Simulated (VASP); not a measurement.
# BP2 (Fm-3m) in VASP: relaxation of cell and atoms with PBE

Aim: the relaxation of cell and atoms of BP2 with PBE.

Everything below comes from runs of VASP 6.6.1. Logs are shortened: lines on timing, memory, paths and dates and some standing lists are left out, and cuts for length are marked.

## 1. The cell of the first run

It takes space group Fm-3m (No. 225, cubic). Conventional cell: a = 5.597 Å, b = 5.597 Å, c = 5.597 Å, α = 90.00°, β = 90.00°, γ = 90.00°. Within 3.2 Å of B (site symmetry m-3m) lie 8 P at 2.42 Å. Within 3.2 Å of P (site symmetry -43m) lie 4 B at 2.42 Å and 6 P at 2.80 Å.

The cell was generated, and may not be a known phase.

## 2. Relaxation of cell and atoms, PBE

INCAR

```
PREC = Accurate ; ENCUT = 500
EDIFF = 1E-7 ; ISMEAR = 0
SIGMA = 0.2 ; LREAL = False
LASPH = True ; NELM = 120
ALGO = Normal ; ISIF = 3
LWAVE = False ; LCHARG = False
GGA = PE ; IBRION = 2
NSW = 36 ; EDIFFG = -0.08
GGA_COMPAT = False ; NELMIN = 4
```

KPOINTS

```
Automatic mesh
0
Gamma
  6 6 6
```

POSCAR

```
BP2
1.0
    0.0000000000      2.7983067000      2.7983067000
    2.7983067000      0.0000000000      2.7983067000
    2.7983067000      2.7983067000      0.0000000000
B P
1 2
Direct
    0.0000000000      0.0000000000      0.0000000000
    0.7500000000      0.7500000000      0.7500000000
    0.2500000000      0.2500000000      0.2500000000
```

Potentials or basis: VASP PAW PBE potentials, release 64 (B, P).

On the command line:

```sh
$ cat potpaw_PBE.64/B/POTCAR potpaw_PBE.64/P/POTCAR > POTCAR
$ mpirun -np 1 vasp_std > vasp.out
```

OUTCAR:

```text
PREC = Accurate
   ENCUT = 500
   EDIFF = 1E-7
   ISMEAR = 0
   LREAL = False
   LASPH = True
   NELM = 120
   ISIF = 3
   GGA = PE
   IBRION = 2
   NSW = 36
   EDIFFG = -0.08
   NELMIN = 4

 ion  position               nearest neighbor table
   1  0.000  0.000  0.000-   2 2.42   3 2.42   2 2.42   2 2.42   2 2.42   3 2.42   3 2.42   3 2.42

   2  0.750  0.750  0.750-   1 2.42   1 2.42   1 2.42   1 2.42   3 2.80   3 2.80   3 2.80   3 2.80
                             3 2.80   3 2.80
   3  0.250  0.250  0.250-   1 2.42   1 2.42   1 2.42   1 2.42   2 2.80   2 2.80   2 2.80   2 2.80
                             2 2.80   2 2.80

  LATTYP: Found a face centered cubic cell.
 ALAT       =     5.5966134000

  Lattice vectors:

 A1 = (   0.0000000000,   2.7983067000,   2.7983067000)
 A2 = (   2.7983067000,   0.0000000000,   2.7983067000)
 A3 = (   2.7983067000,   2.7983067000,   0.0000000000)

Analysis of symmetry for initial positions (statically):
=====================================================================
 Subroutine PRICEL returns:
 Original cell was already a primitive cell.

 Routine SETGRP: Setting up the symmetry group for a
 face centered cubic supercell.

 Subroutine GETGRP returns: Found 48 space group operations
 (whereof 48 operations were pure point group operations)
 out of a pool of 48 trial point group operations.

The static configuration has the point symmetry O_h .

Analysis of symmetry for dynamics (positions and initial velocities):
=====================================================================
 Subroutine PRICEL returns:
 Original cell was already a primitive cell.

 Routine SETGRP: Setting up the symmetry group for a
 face centered cubic supercell.

 Subroutine GETGRP returns: Found 48 space group operations
 (whereof 48 operations were pure point group operations)
 out of a pool of 48 trial point group operations.

The dynamic configuration has the point symmetry O_h .

 Subroutine INISYM returns: Found 48 space group operations
 (whereof 48 operations are pure point group operations),
 and found     1 'primitive' translations

----------------------------------------------------------------------------------------

                                     Primitive cell

  volume of cell :      43.8244

  direct lattice vectors                    reciprocal lattice vectors
     0.000000000  2.798306700  2.798306700    -0.178679485  0.178679485  0.178679485
     2.798306700  0.000000000  2.798306700     0.178679485 -0.178679485  0.178679485
     2.798306700  2.798306700  0.000000000     0.178679485  0.178679485 -0.178679485

  length of vectors
     3.957403287  3.957403287  3.957403287     0.309481946  0.309481946  0.309481946

  position of ions in fractional coordinates (direct lattice)
     0.000000000  0.000000000  0.000000000
     0.750000000  0.750000000  0.750000000
     0.250000000  0.250000000  0.250000000

  ion indices of the primitive-cell ions
   primitive index   ion index
                 1           1
                 2           2
                 3           3

----------------------------------------------------------------------------------------

 KPOINTS: Automatic mesh

Automatic generation of k-mesh.
 Grid dimensions read from file:
 generate k-points for:    6    6    6

 Generating k-lattice:

  Cartesian coordinates                     Fractional coordinates (reciprocal lattice)
    -0.029779914  0.029779914  0.029779914     0.166666667  0.000000000  0.000000000
     0.029779914 -0.029779914  0.029779914     0.000000000  0.166666667  0.000000000
     0.029779914  0.029779914 -0.029779914     0.000000000  0.000000000  0.166666667

  Length of vectors
     0.051580324  0.051580324  0.051580324

  Shift w.r.t. Gamma in fractional coordinates (k-lattice)
     0.000000000  0.000000000  0.000000000

 Subroutine IBZKPT returns following result:
 ===========================================

 Found     16 irreducible k-points:

 Following reciprocal coordinates:
            Coordinates               Weight
  0.000000  0.000000  0.000000      1.000000
  0.166667  0.000000  0.000000      8.000000
  0.333333  0.000000  0.000000      8.000000
  0.500000  0.000000  0.000000      4.000000
  0.166667  0.166667  0.000000      6.000000
  0.333333  0.166667  0.000000     24.000000
[... 8 lines left out ...]
 -0.333333  0.333333  0.166667     24.000000
 -0.333333  0.500000  0.166667     12.000000
   k-points           NKPTS =     16   k-points in BZ     NKDIM =     16   number of bands    NBANDS=     10
   number of dos      NEDOS =    301   number of ions     NIONS =      3
   total plane-waves  NPLWV =  27000
   dimension x,y,z NGX =    30 NGY =   30 NGZ =   30
   dimension x,y,z NGXF=    60 NGYF=   60 NGZF=   60
   ions per type =               1   2
   NGX,Y,Z   is equivalent  to a cutoff of  12.60, 12.60, 12.60 a.u.
   NGXF,Y,Z  is equivalent  to a cutoff of  25.21, 25.21, 25.21 a.u.
 SYSTEM =  unknown system
   PREC   = accura    normal or accurate (medium, high low for compatibility)
   ISTART =      0    job   : 0-new  1-cont  2-samecut
   ICHARG =      2    charge: 1-file 2-atom 10-const
   ISPIN  =      1    spin polarized calculation?
   LNONCOLLINEAR =      F non collinear calculations
   LSORBIT =      F    spin-orbit coupling
   LASPH  =      T    aspherical Exc in radial PAW
   ENCUT  =  500.0 eV  36.75 Ry    6.06 a.u.   7.22  7.22  7.22*2*pi/ulx,y,z
   NELM   =    120;   NELMIN=  4; NELMDL= -5     # of ELM steps
   EDIFF  = 0.1E-06   stopping-criterion for ELM
   LREAL  =      F    real-space projection
   EDIFFG = -.8E-01   stopping-criterion for IOM
   NSW    =     36    number of steps for IOM
   IBRION =      2    ionic relax: 0-MD 1-quasi-New 2-CG
   NFREE  =      1    steps in history (QN), initial steepest desc. (CG)
   ISIF   =      3    stress and relaxation
   ISYM   =      2    0-nonsym 1-usesym 2-fastsym
   POTIM  = 0.5000    time-step for ionic-motion
   TEBEG  =    0.0;   TEEND  =   0.0 temperature during run
   PSTRESS=    0.0 pullay stress
   NELECT =      13.0000    total number of electrons
   NUPDOWN=      -1.0000    fix difference up-down
   EMIN   =  10.00;   EMAX   =-10.00  energy-range for DOS
   EFERMI =   0.00;   METHOD = LEGACY
   ISMEAR =     0;   SIGMA  =   0.20  broadening in eV -4-tet -1-fermi 0-gaus
   EFERMI_NEDOS =   21; number of points for ismear=-14 and -15
   IALGO  =     38    algorithm
   IMIX   =      4    mixing-type and parameters
     AMIX     =   0.40;   BMIX     =  1.00
     AMIX_MAG =   1.60;   BMIX_MAG =  1.00
  volume/ion in A,a.u.               =      14.61        98.58
  Fermi-wavevector in a.u.,A,eV,Ry     =   1.091819  2.063239 16.219079  1.192069
  Thomas-Fermi vector in A             =   2.228072
   LORBIT       =      0    0 simple, 1 ext, 2 COOP (PROOUT), +10 PAW based schemes
   GGA     = PE    functional components
   LHFCALC =     F    Hartree Fock is set to
   AEXX    =    0.0000 exact exchange contribution
   IVDW    =     0    specifies the selected vdW correction
   LEPSILON=     F    determine dielectric tensor
   LRPA    =     F    only Hartree local field effects (RPA)
 conjugate gradient relaxation of ions
 non-spin polarized calculation
 Gauss-broadening in eV      SIGMA  =   0.20
  energy-cutoff  :      500.00
  volume of cell :       43.82
 maximum number of plane-waves:      1139
 NGX is ok and might be reduce to    30

--------------------------------------- Ionic step        1  -------------------------------------------

 number of electron      13.0000002 magnetization

 Free energy of the ion-electron system (eV)
  ---------------------------------------------------
  ext. energy  EPLUGINS =         0.00000000
  ---------------------------------------------------
  free energy    TOTEN  =       -14.11275533 eV

  energy without entropy =      -14.08638906  energy(sigma->0) =      -14.09957220

------------------------ aborting loop because EDIFF is reached ----------------------------------------

  FORCE on cell =-STRESS in cart. coord.  units (eV):
  Direction    XX          YY          ZZ          XY          YZ          ZX
  --------------------------------------------------------------------------------------
  -------------------------------------------------------------------------------------
  Total       -3.3726874     -3.3726874     -3.3726874      0.0000000     -0.0000000      0.0000000
  in kB     -123.3021760   -123.3021760   -123.3021760      0.0000000     -0.0000000      0.0000000
  external PRESSURE =    -123.3021760 kB  Pullay stress =       0.0000000 kB

 VOLUME and BASIS-vectors are now :
 -----------------------------------------------------------------------------
  energy-cutoff  :      500.00
  volume of cell :       43.82
      direct lattice vectors                 reciprocal lattice vectors
     0.000000000  2.798306700  2.798306700    -0.178679485  0.178679485  0.178679485
     2.798306700  0.000000000  2.798306700     0.178679485 -0.178679485  0.178679485
     2.798306700  2.798306700  0.000000000     0.178679485  0.178679485 -0.178679485

 POSITION                                       TOTAL-FORCE (eV/Angst)
 -----------------------------------------------------------------------------------
      0.00000      0.00000      0.00000         0.000000     -0.000000     -0.000000
      4.19746      4.19746      4.19746        -0.000000     -0.000000     -0.000000
      1.39915      1.39915      1.39915         0.000000      0.000000      0.000000
 -----------------------------------------------------------------------------------
    total drift:                               -0.000000      0.000000      0.000000

  FREE ENERGIE OF THE ION-ELECTRON SYSTEM (eV)
  ---------------------------------------------------
  free  energy   TOTEN  =       -14.1127553305 eV

  energy  without entropy=      -14.0863890637  energy(sigma->0) =      -14.09957220

--------------------------------------- Ionic step        2  -------------------------------------------

 number of electron      13.0000002 magnetization

 Free energy of the ion-electron system (eV)
  ---------------------------------------------------
  ext. energy  EPLUGINS =         0.00000000
  ---------------------------------------------------
  free energy    TOTEN  =       -14.41351395 eV

  energy without entropy =      -14.38523108  energy(sigma->0) =      -14.39937251

 E-fermi :   9.2230     XC(G=0): -11.3673

 val. band max:        8.8418293223   @ k =   0.3333   0.0000   0.0000
 cond. band min:       9.2274966603   @ k =   0.1667   0.1667   0.0000
 fundamental gap:      0.3856673380
 Fermi energy:         9.2229512328

 k-point     1 :       0.0000    0.0000    0.0000
  band No.  band energies     occupation
      1      -7.4227      2.00000
      2       4.3611      2.00000
      3       5.9277      2.00000
      4       5.9277      2.00000
      5       5.9277      2.00000
      6       6.9937      2.00000
      7       6.9937      2.00000
      8       6.9937      2.00000
      9      10.1825      0.00000
     10      12.4768      0.00000

 k-point     2 :       0.1667    0.0000    0.0000
  band No.  band energies     occupation
      1      -7.0305      2.00000
      2       1.9167      2.00000
      3       5.2844      2.00000
      4       5.2844      2.00000
      5       5.5356      2.00000
      6       7.5766      2.00000
      7       7.5766      2.00000
      8       8.5061      2.00000
      9      11.6301      0.00000
     10      11.7490      0.00000
[... 170 lines left out ...]
 k-point    16 :      -0.3333    0.5000    0.1667
  band No.  band energies     occupation
      1      -3.2112      2.00000
      2      -1.6172      2.00000
      3      -1.1312      2.00000
      4       1.3419      2.00000
      5       5.0391      2.00000
      6       8.8284      1.99473
      7       9.5114      0.04139
      8      12.5611      0.00000
      9      13.9881      0.00000
     10      15.1096      0.00000

------------------------ aborting loop because EDIFF is reached ----------------------------------------

  FORCE on cell =-STRESS in cart. coord.  units (eV):
  Direction    XX          YY          ZZ          XY          YZ          ZX
  --------------------------------------------------------------------------------------
  -------------------------------------------------------------------------------------
  Total        0.0650603      0.0650603      0.0650603      0.0000000     -0.0000000     -0.0000000
  in kB        2.8116575      2.8116575      2.8116575      0.0000000     -0.0000000     -0.0000000
  external PRESSURE =       2.8116575 kB  Pullay stress =       0.0000000 kB

 VOLUME and BASIS-vectors are now :
 -----------------------------------------------------------------------------
  energy-cutoff  :      500.00
  volume of cell :       37.07
      direct lattice vectors                 reciprocal lattice vectors
     0.000000000  2.646538305  2.646538305    -0.188926039  0.188926039  0.188926039
     2.646538305 -0.000000000  2.646538305     0.188926039 -0.188926039  0.188926039
     2.646538305  2.646538305  0.000000000     0.188926039  0.188926039 -0.188926039

 POSITION                                       TOTAL-FORCE (eV/Angst)
 -----------------------------------------------------------------------------------
      0.00000      2.64654      2.64654         0.000000      0.000000     -0.000000
      3.96981      3.96981      3.96981         0.000000      0.000000      0.000000
      1.32327      1.32327      1.32327        -0.000000     -0.000000     -0.000000
 -----------------------------------------------------------------------------------
    total drift:                               -0.000000      0.000000      0.000000

  FREE ENERGIE OF THE ION-ELECTRON SYSTEM (eV)
  ---------------------------------------------------
  free  energy   TOTEN  =       -14.4135139464 eV

  energy  without entropy=      -14.3852310822  energy(sigma->0) =      -14.39937251

 reached required accuracy - stopping structural energy minimisation
```

Wall time 14 s (1 thread of Intel Xeon 8481C, shared host); peak memory 0.16 GiB.

Results:

```yaml
Free_energy: -14.4135 eV
Relaxed_volume: 12.36 Å³/atom
Relaxed_cell: a = 3.743 Å, b = 3.743 Å, c = 3.743 Å, α = 60.00°, β = 60.00°, γ = 60.00°
Space_group_after_relaxing_to_0.1_Å: Fm-3m (No. 225)
Energy_gained_by_relaxing: 100.3 meV/atom
Ionic_steps: 2
Pressure_after_relaxing: 0.3 GPa
Band_gap_on_the_k_mesh: zero (an odd number of electrons rules out a gap without spin polarisation)
```

The path:
| step | energy change (eV) | largest force (eV/Å) | pressure (GPa) | volume (Å³) |
| --- | --- | --- | --- | --- |
| 1 | 0.0000 | 0.0000 | -12.33 | 43.82 |
| 2 | -0.3008 | 0.0000 | 0.28 | 37.07 |

Final structure:
```
CELL_PARAMETERS angstrom
0.00000 2.64654 2.64654
2.64654 0.00000 2.64654
2.64654 2.64654 0.00000
ATOMIC_POSITIONS crystal
B 0.00000 0.00000 0.00000
P 0.75000 0.75000 0.75000
P 0.25000 0.25000 0.25000
```

Caveat: the volume moved by over 15 % at a fixed basis, so the end points are rough; an odd number of electrons without spin polarisation forces a metal; a magnetic or distorted state may lie lower.

The gap in the log of VASP goes by the Fermi energy; the results here count the filled bands.